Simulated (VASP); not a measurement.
A run of VASP 6.6.1:

INCAR

```
PREC = Accurate
ENCUT = 520
EDIFF = 1E-6
ISMEAR = -1
SIGMA = 0.05
LREAL = Auto
LASPH = True
NELM = 120
ALGO = Normal
ISIF = 2
LWAVE = False
LCHARG = False
GGA = PS
NBANDS = 166
GGA_COMPAT = False
```

File KPOINTS:

```
regular mesh
0
Gamma
  1 1 1
```

Contents of POSCAR:

```
C
1.0
    7.6051380000      0.0000000000      0.0000000000
    0.0000000000      7.6051380000      0.0000000000
    0.0000000000      0.0000000000      7.6051380000
C
64
Direct
    0.3357100000      0.8099680000      0.1340380000
    0.9930820000      0.9913790000      0.5197230000
    0.8422260000      0.7282980000      0.1642790000
    0.1318260000      0.4990590000      0.8364690000
    0.6936500000      0.9051550000      0.7796180000
    0.4760530000      0.1337780000      0.9408320000
    0.7381070000      0.2830800000      0.3007830000
    0.3236990000      0.4692930000      0.5036010000
    0.2881530000      0.9308330000      0.6524840000
    0.8552090000      0.8344310000      0.8392250000
    0.0797010000      0.4564560000      0.2915630000
    0.0645980000      0.6550920000      0.4680450000
    0.8050540000      0.2301620000      0.1193160000
    0.9390240000      0.0167630000      0.3479420000
    0.6633380000      0.1891780000      0.4353260000
    0.6200470000      0.8994980000      0.6137820000
    0.1407540000      0.2821160000      0.2291710000
    0.2640380000      0.1951490000      0.3550810000
    0.1618610000      0.8635750000      0.0659950000
    0.2533460000      0.7644180000      0.7136750000
    0.6840300000      0.1504150000      0.9582970000
    0.3363870000      0.2012340000      0.8069950000
    0.6422240000      0.6920620000      0.1373880000
    0.6471070000      0.5409430000      0.4088180000
    0.5781060000      0.5262600000      0.0117970000
    0.4465550000      0.5380310000      0.6295800000
    0.3616430000      0.6901740000      0.2757740000
    0.9139120000      0.7096720000      0.7109640000
    0.9712150000      0.4812080000      0.4579890000
    0.9224220000      0.4143720000      0.6280960000
    0.9821520000      0.1366030000      0.1897350000
    0.9530950000      0.7980520000      0.5173160000
    0.4530440000      0.4012690000      0.1279810000
    0.4378220000      0.2059990000      0.6355670000
    0.5351760000      0.0341420000      0.3945770000
    0.1021220000      0.6575280000      0.7568630000
    0.9391220000      0.8346400000      0.0183150000
    0.8359490000      0.8450280000      0.3393760000
    0.8794330000      0.3994260000      0.0257470000
    0.6266360000      0.4808800000      0.5908410000
    0.2766800000      0.3272230000      0.0860440000
    0.5868490000      0.9746250000      0.9315630000
    0.0422580000      0.9872670000      0.0815680000
    0.4854830000      0.6657040000      0.9130670000
    0.3248530000      0.2915670000      0.4996050000
    0.7367870000      0.4448770000      0.8902060000
    0.5590360000      0.6912590000      0.3230590000
    0.5156580000      0.8158110000      0.0323180000
    0.9125410000      0.5298050000      0.1811150000
    0.0338020000      0.1044140000      0.6737860000
    0.6423830000      0.8609520000      0.4091640000
    0.7968490000      0.5358290000      0.7107630000
    0.2262760000      0.5873930000      0.3741520000
    0.6237670000      0.2734880000      0.6157250000
    0.8016510000      0.4661420000      0.3353630000
    0.4068950000      0.6581930000      0.7530910000
    0.9297310000      0.2571100000      0.7374910000
    0.0216500000      0.3514860000      0.8913850000
    0.2231370000      0.3439770000      0.9010260000
    0.4189510000      0.1931910000      0.1114790000
    0.1979810000      0.0751610000      0.7328720000
    0.7352610000      0.2543380000      0.7972640000
    0.4578320000      0.0070770000      0.5845720000
    0.3943800000      0.0962750000      0.2735420000
```

Potentials or basis: VASP PAW PBE potentials, release 64 (C).

Launch:

```console
$ cat potpaw_PBE.64/C/POTCAR > POTCAR
$ mpirun -np 1 vasp_gam > vasp.out
```

Hardware: 1 thread of Intel(R) Xeon(R) Processor (Emerald Rapids) (shared host).

Task: Estimate the wall time of this run.

Result: It took 3.1 min on 1 thread of Intel(R) Xeon(R) Processor (Emerald Rapids) (shared host), peak memory 0.46 GiB. Counts: scf iterations 17, k points 1.
